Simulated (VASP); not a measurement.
# Si2Sb5Se (I-4m2) in VASP: single point with PBE

Aim: the single point of Si2Sb5Se with PBE.

All numbers are computed with VASP 6.6.1; they aren't measurements. Logs are shortened: lines on timing, memory, paths and dates and some standing lists are left out, and cuts for length are marked.

## Step 1: The cell of the first run

Symmetry: I-4m2, No. 119, tetragonal system. The conventional cell has a = 10.229 Å, b = 10.229 Å, c = 5.397 Å, α = 90.00°, β = 90.00°, γ = 90.00°. Within 3.5 Å of Si (site symmetry -4m2) lie 4 Sb at 2.67 Å and 2 Se at 2.70 Å. Within 3.5 Å of Si (site symmetry -4m2) lie 6 Sb at 2.63 to 2.70 Å. Within 3.5 Å of Sb (site symmetry m) lie 2 Si at 2.63 to 2.67 Å and 1 Sb at 3.18 Å and 1 Se at 3.34 Å. Within 3.6 Å of Sb (site symmetry -4m2) lie 2 Si at 2.70 Å and 4 Sb at 3.18 Å. Within 3.6 Å of Se (site symmetry -4m2) lie 2 Si at 2.70 Å and 4 Sb at 3.34 Å.

The cell was generated, and may not be a known phase.

## Step 2: Single point, PBE

INCAR

```
PREC = Accurate
ENCUT = 500
EDIFF = 1E-6
ISMEAR = 0
SIGMA = 0.2
LREAL = False
LASPH = True
NELM = 120
ALGO = Normal
ISIF = 2
LWAVE = False
LCHARG = False
GGA = PE
NBANDS = 30
GGA_COMPAT = False
```

KPOINTS

```
regular mesh
0
Gamma
  3 3 3
```

POSCAR

```
Si2Sb5Se
1.0
   -5.1145616920      5.1145616920      2.6986110446
    5.1145616920     -5.1145616920      2.6986110446
    5.1145616920      5.1145616920     -2.6986110446
Si Sb Se
2 5 1
Direct
    0.0000000000      0.0000000000      0.0000000000
    0.7500000000      0.2500000000      0.5000000000
    0.8889643845      1.1429479032      0.2539835187
    0.8889643845      0.6349808659      0.7460164813
   -0.1429479032      0.1110356155      0.7460164813
    0.3650191341      0.1110356155      0.2539835187
    0.2500000000      0.7500000000      0.5000000000
    0.5000000000      0.5000000000      0.0000000000
```

Potentials or basis: VASP PAW PBE potentials, release 64 (Si, Sb, Se).

On the command line:

```sh
> cat potpaw_PBE.64/Si/POTCAR potpaw_PBE.64/Sb/POTCAR potpaw_PBE.64/Se/POTCAR > POTCAR
> mpirun -np 1 vasp_std > vasp.out
```

OUTCAR:

```text
PREC = Accurate
   ENCUT = 500
   EDIFF = 1E-6
   ISMEAR = 0
   LREAL = False
   LASPH = True
   NELM = 120
   ISIF = 2
   GGA = PE

 ion  position               nearest neighbor table
   1  0.000  0.000  0.000-   4 2.67   6 2.67   5 2.67   3 2.67   8 2.70   8 2.70
   2  0.750  0.250  0.500-   3 2.63   5 2.63   4 2.63   6 2.63   7 2.70   7 2.70
   3  0.889  0.143  0.254-   2 2.63   1 2.67   7 3.18
   4  0.889  0.635  0.746-   2 2.63   1 2.67   7 3.18
   5  0.857  0.111  0.746-   2 2.63   1 2.67   7 3.18
   6  0.365  0.111  0.254-   2 2.63   1 2.67   7 3.18
   7  0.250  0.750  0.500-   2 2.70   2 2.70   3 3.18   5 3.18   4 3.18   6 3.18
   8  0.500  0.500  0.000-   1 2.70   1 2.70

  LATTYP: Found a body centered tetragonal cell.
 ALAT       =    10.2291233840
 C/A-ratio  =     0.5276329052

  Lattice vectors:

 A1 = (  -5.1145616920,   5.1145616920,   2.6986110446)
 A2 = (   5.1145616920,  -5.1145616920,   2.6986110446)
 A3 = (   5.1145616920,   5.1145616920,  -2.6986110446)

Analysis of symmetry for initial positions (statically):
=====================================================================
 Subroutine PRICEL returns:
 Original cell was already a primitive cell.

 Routine SETGRP: Setting up the symmetry group for a
 body centered tetragonal supercell.

 Subroutine GETGRP returns: Found  8 space group operations
 (whereof  8 operations were pure point group operations)
 out of a pool of 16 trial point group operations.

The static configuration has the point symmetry D_2d.

Analysis of symmetry for dynamics (positions and initial velocities):
=====================================================================
 Subroutine PRICEL returns:
 Original cell was already a primitive cell.

 Routine SETGRP: Setting up the symmetry group for a
 body centered tetragonal supercell.

 Subroutine GETGRP returns: Found  8 space group operations
 (whereof  8 operations were pure point group operations)
 out of a pool of 16 trial point group operations.

The dynamic configuration has the point symmetry D_2d.

 Subroutine INISYM returns: Found  8 space group operations
 (whereof  8 operations are pure point group operations),
 and found     1 'primitive' translations

----------------------------------------------------------------------------------------

                                     Primitive cell

  volume of cell :     282.3691

  direct lattice vectors                    reciprocal lattice vectors
    -5.114561692  5.114561692  2.698611045     0.000000000  0.097760088  0.185280499
     5.114561692 -5.114561692  2.698611045     0.097760088  0.000000000  0.185280499
     5.114561692  5.114561692 -2.698611045     0.097760088  0.097760088  0.000000000

  length of vectors
     7.720102601  7.720102601  7.720102601     0.209489613  0.209489613  0.138253642

  position of ions in fractional coordinates (direct lattice)
     0.000000000  0.000000000  0.000000000
     0.750000000  0.250000000  0.500000000
     0.888964384  0.142947903  0.253983519
     0.888964384  0.634980866  0.746016481
     0.857052097  0.111035616  0.746016481
     0.365019134  0.111035616  0.253983519
     0.250000000  0.750000000  0.500000000
     0.500000000  0.500000000  0.000000000

  ion indices of the primitive-cell ions
   primitive index   ion index
                 1           1
                 2           2
                 3           3
                 4           4
                 5           5
                 6           6
                 7           7
                 8           8

----------------------------------------------------------------------------------------

 KPOINTS: regular mesh

Automatic generation of k-mesh.
 Grid dimensions read from file:
 generate k-points for:    3    3    3

 Generating k-lattice:

  Cartesian coordinates                     Fractional coordinates (reciprocal lattice)
     0.000000000  0.032586696  0.061760166     0.333333333 -0.000000000  0.000000000
     0.032586696  0.000000000  0.061760166    -0.000000000  0.333333333  0.000000000
     0.032586696  0.032586696  0.000000000     0.000000000  0.000000000  0.333333333

  Length of vectors
     0.069829871  0.069829871  0.046084547

  Shift w.r.t. Gamma in fractional coordinates (k-lattice)
     0.000000000  0.000000000  0.000000000

 Subroutine IBZKPT returns following result:
 ===========================================

 Found      6 irreducible k-points:

 Following reciprocal coordinates:
            Coordinates               Weight
  0.000000  0.000000  0.000000      1.000000
  0.333333  0.000000 -0.000000      8.000000
  0.333333  0.333333 -0.000000      8.000000
 -0.333333  0.333333  0.000000      4.000000
 -0.333333  0.333333  0.333333      4.000000
 -0.333333 -0.333333  0.333333      2.000000
   k-points           NKPTS =      6   k-points in BZ     NKDIM =      6   number of bands    NBANDS=     30
   number of dos      NEDOS =    301   number of ions     NIONS =      8
   total plane-waves  NPLWV = 175616
   dimension x,y,z NGX =    56 NGY =   56 NGZ =   56
   dimension x,y,z NGXF=   112 NGYF=  112 NGZF=  112
   ions per type =               2   5   1
   NGX,Y,Z   is equivalent  to a cutoff of  12.06, 12.06, 12.06 a.u.
   NGXF,Y,Z  is equivalent  to a cutoff of  24.12, 24.12, 24.12 a.u.
 SYSTEM =  unknown system
   PREC   = accura    normal or accurate (medium, high low for compatibility)
   ISTART =      0    job   : 0-new  1-cont  2-samecut
   ICHARG =      2    charge: 1-file 2-atom 10-const
   ISPIN  =      1    spin polarized calculation?
   LNONCOLLINEAR =      F non collinear calculations
   LSORBIT =      F    spin-orbit coupling
   LASPH  =      T    aspherical Exc in radial PAW
   ENCUT  =  500.0 eV  36.75 Ry    6.06 a.u.  14.08 14.08 14.08*2*pi/ulx,y,z
   NELM   =    120;   NELMIN=  2; NELMDL= -5     # of ELM steps
   EDIFF  = 0.1E-05   stopping-criterion for ELM
   LREAL  =      F    real-space projection
   EDIFFG = 0.1E-04   stopping-criterion for IOM
   NSW    =      0    number of steps for IOM
   IBRION =     -1    ionic relax: 0-MD 1-quasi-New 2-CG
   NFREE  =      0    steps in history (QN), initial steepest desc. (CG)
   ISIF   =      2    stress and relaxation
   ISYM   =      2    0-nonsym 1-usesym 2-fastsym
   POTIM  = 0.5000    time-step for ionic-motion
   TEBEG  =    0.0;   TEEND  =   0.0 temperature during run
   PSTRESS=    0.0 pullay stress
   NELECT =      39.0000    total number of electrons
   NUPDOWN=      -1.0000    fix difference up-down
   EMIN   =  10.00;   EMAX   =-10.00  energy-range for DOS
   EFERMI =   0.00;   METHOD = LEGACY
   ISMEAR =     0;   SIGMA  =   0.20  broadening in eV -4-tet -1-fermi 0-gaus
   EFERMI_NEDOS =   21; number of points for ismear=-14 and -15
   IALGO  =     38    algorithm
   IMIX   =      4    mixing-type and parameters
     AMIX     =   0.40;   BMIX     =  1.00
     AMIX_MAG =   1.60;   BMIX_MAG =  1.00
  volume/ion in A,a.u.               =      35.30       238.19
  Fermi-wavevector in a.u.,A,eV,Ry     =   0.846234  1.599151  9.743303  0.716113
  Thomas-Fermi vector in A             =   1.961549
   LORBIT       =      0    0 simple, 1 ext, 2 COOP (PROOUT), +10 PAW based schemes
   GGA     = PE    functional components
   LHFCALC =     F    Hartree Fock is set to
   AEXX    =    0.0000 exact exchange contribution
   IVDW    =     0    specifies the selected vdW correction
   LEPSILON=     F    determine dielectric tensor
   LRPA    =     F    only Hartree local field effects (RPA)
 non-spin polarized calculation
 Gauss-broadening in eV      SIGMA  =   0.20
  energy-cutoff  :      500.00
  volume of cell :      282.37
 maximum number of plane-waves:      7186
   NGX = 29   NGY = 29   NGZ = 29

 number of electron      39.0000002 magnetization

 Free energy of the ion-electron system (eV)
  ---------------------------------------------------
  ext. energy  EPLUGINS =         0.00000000
  ---------------------------------------------------
  free energy    TOTEN  =       -30.28846548 eV

  energy without entropy =      -30.14125921  energy(sigma->0) =      -30.21486235

 E-fermi :   3.8727     XC(G=0):  -8.1199

 val. band max:        3.8115134919   @ k =   0.3333   0.3333  -0.0000
 cond. band min:       3.8991306274   @ k =   0.0000   0.0000   0.0000
 fundamental gap:      0.0876171354
 Fermi energy:         3.8726603089

 k-point     1 :       0.0000    0.0000    0.0000
  band No.  band energies     occupation
      1      -9.2530      2.00000
      2      -7.9543      2.00000
      3      -5.6800      2.00000
      4      -5.6800      2.00000
      5      -5.2539      2.00000
      6      -4.7493      2.00000
[... 22 lines left out ...]
     29       7.9179      0.00000
     30       8.0625      0.00000

 k-point     2 :       0.3333    0.0000   -0.0000
  band No.  band energies     occupation
      1      -8.9798      2.00000
      2      -7.6129      2.00000
      3      -6.4077      2.00000
      4      -5.8585      2.00000
      5      -5.6361      2.00000
      6      -4.8733      2.00000
[... 22 lines left out ...]
     29       7.5690      0.00000
     30       8.3868      0.00000

 k-point     3 :       0.3333    0.3333   -0.0000
  band No.  band energies     occupation
      1      -8.9664      2.00000
      2      -7.5388      2.00000
      3      -6.7164      2.00000
      4      -5.9933      2.00000
      5      -5.3263      2.00000
      6      -4.5136      2.00000
[... 22 lines left out ...]
     29       8.0777      0.00000
     30       8.3109      0.00000

 k-point     4 :      -0.3333    0.3333    0.0000
  band No.  band energies     occupation
      1      -9.2195      2.00000
      2      -7.9980      2.00000
      3      -6.0620      2.00000
      4      -5.4954      2.00000
      5      -5.0424      2.00000
      6      -4.6229      2.00000
[... 22 lines left out ...]
     29       8.5038      0.00000
     30       8.8085      0.00000

 k-point     5 :      -0.3333    0.3333    0.3333
  band No.  band energies     occupation
      1      -9.2046      2.00000
      2      -7.9757      2.00000
      3      -5.9926      2.00000
      4      -5.7408      2.00000
      5      -5.3955      2.00000
      6      -4.2271      2.00000
[... 22 lines left out ...]
     29       8.2447      0.00000
     30       8.7833      0.00000

 k-point     6 :      -0.3333   -0.3333    0.3333
  band No.  band energies     occupation
      1      -8.9623      2.00000
      2      -7.5133      2.00000
      3      -6.7069      2.00000
      4      -5.6677      2.00000
      5      -5.6677      2.00000
      6      -5.1172      2.00000
[... 22 lines left out ...]
     29       7.1001      0.00000
     30       7.8201      0.00000

------------------------ aborting loop because EDIFF is reached ----------------------------------------

  FORCE on cell =-STRESS in cart. coord.  units (eV):
  Direction    XX          YY          ZZ          XY          YZ          ZX
  --------------------------------------------------------------------------------------
  -------------------------------------------------------------------------------------
  Total        1.0188454      1.0188454      0.0593371      0.0000000      0.0000000      0.0000000
  in kB        5.7809839      5.7809839      0.3366821      0.0000000      0.0000000      0.0000000
  external PRESSURE =       3.9662166 kB  Pullay stress =       0.0000000 kB

 VOLUME and BASIS-vectors are now :
 -----------------------------------------------------------------------------
  energy-cutoff  :      500.00
  volume of cell :      282.37
      direct lattice vectors                 reciprocal lattice vectors
    -5.114561692  5.114561692  2.698611045     0.000000000  0.097760088  0.185280499
     5.114561692 -5.114561692  2.698611045     0.097760088  0.000000000  0.185280499
     5.114561692  5.114561692 -2.698611045     0.097760088  0.097760088  0.000000000

 POSITION                                       TOTAL-FORCE (eV/Angst)
 -----------------------------------------------------------------------------------
      0.00000      0.00000      0.00000        -0.000000      0.000000      0.000000
     -0.00000      5.11456      1.34931        -0.000000      0.000000      0.000000
     -2.51653      5.11456      2.09933        -0.013553      0.000000      0.006613
      2.51653      5.11456      2.09933         0.013553      0.000000      0.006613
      0.00000      7.63109      0.59928         0.000000      0.013553     -0.006613
      0.00000      2.59803      0.59928        -0.000000     -0.013553     -0.006613
      5.11456     -0.00000      1.34931        -0.000000      0.000000      0.000000
      0.00000      0.00000      2.69861        -0.000000      0.000000      0.000000
 -----------------------------------------------------------------------------------
    total drift:                               -0.000000      0.000000      0.000000

  FREE ENERGIE OF THE ION-ELECTRON SYSTEM (eV)
  ---------------------------------------------------
  free  energy   TOTEN  =       -30.2884654845 eV

  energy  without entropy=      -30.1412592099  energy(sigma->0) =      -30.21486235
```

Wall time 2 min (1 thread of Intel Xeon 8481C, shared host); peak memory 0.43 GiB.

What came out:

```yaml
Free_energy: -30.2885 eV
Pressure: 0.4 GPa
Largest_force: 0.015 eV/Å
Band_gap_on_the_k_mesh: zero (an odd number of electrons rules out a gap without spin polarisation)
```

Forces in eV/Å, atoms in the order of the input:
```
Si   0.000  0.000  0.000
Si   0.000  0.000  0.000
Sb  -0.014  0.000  0.007
Sb   0.014  0.000  0.007
Sb   0.000  0.014 -0.007
Sb   0.000 -0.014 -0.007
Sb   0.000  0.000  0.000
Se   0.000  0.000  0.000
```

Levels at points of the mesh, in eV from the Fermi level:
```tsv
k point	band 15	band 16	band 17	band 18	band 19	band 20	band 21	band 22	band 23	band 24
(0.00, 0.00, 0.00)	-2.24	-1.31	-1.31	0.03	0.09	0.09	0.53	1.44	1.44	1.55
```

Caveat: the k points lie up to 0.44 Å⁻¹ apart, too coarse for converged energies and pressures of a metal; spin-orbit coupling is left out, which moves the levels of the heavy elements; an odd number of electrons without spin polarisation forces a metal; a magnetic or distorted state may lie lower.

The gap in the log of VASP goes by the Fermi energy; the results here count the filled bands.